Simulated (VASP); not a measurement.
Wanted: the native input for a VASP 6.6.1 run.

| Item | Value |
| --- | --- |
| Task | relaxation of cell and atoms |
| Functional | LDA |
| Potentials or basis | VASP PAW LDA potentials, release 64 (B, N) |
| Cutoff | 600 eV |
| k mesh | 12 × 12 × 12 |
| Occupations | gaussian, width 0.02 eV |
| Spin | no spin polarisation |
| Dipole correction | no |
| Further INCAR settings | ALGO = Normal; EDIFF = 1e-07; IBRION = 2; EDIFFG = -0.005; NSW = 100; ISIF = 3 |

The structure of BN lies in POSCAR:

```
BN
1.0
    2.4873444611     -0.0023718162     -0.0083064325
   -1.2384808818      2.1570984649      0.0085735232
   -0.6344422022     -1.0711903917      3.2484900785
B N
1 1
Direct
    0.9908720965      0.9911694013     -0.0065712195
    0.6572769035      0.3247145987      0.9933762195
```

The input as run:

INCAR

```
PREC = Accurate
ENCUT = 600
EDIFF = 1E-7
ISMEAR = 0
SIGMA = 0.02
LREAL = F
LASPH = T
NELM = 120
ALGO = Normal
ISIF = 3
LWAVE = F
LCHARG = F
GGA = CA
IBRION = 2
NSW = 100
EDIFFG = -0.005
GGA_COMPAT = F
NELMIN = 4
```

KPOINTS

```
Automatic mesh
0
Gamma
  12 12 12
```

Potentials or basis: VASP PAW LDA potentials, release 64 (B, N).

Command:

```sh
$ cat potpaw_LDA.64/B/POTCAR potpaw_LDA.64/N/POTCAR > POTCAR
$ mpirun -np 1 vasp_std > vasp.out
```

It gave:

* Relaxed volume: 8.72 Å³/atom
* Relaxed cell: a = 2.489 Å, b = 2.489 Å, c = 3.479 Å, α = 99.96°, β = 100.68°, γ = 119.92°
* Space group after relaxing (to 0.1 Å): Fmm2 (No. 42)
* Energy gained by relaxing: 0.0 meV/atom
* Ionic steps: 3
* Pressure after relaxing: 0.0 GPa
* Band gap on the k mesh: 3.32 eV (least direct gap 4.43 eV)

It took 3.3 min on 1 thread of Oxide Virtual Turin-like Processor, on a shared host, peak memory 0.22 GiB.
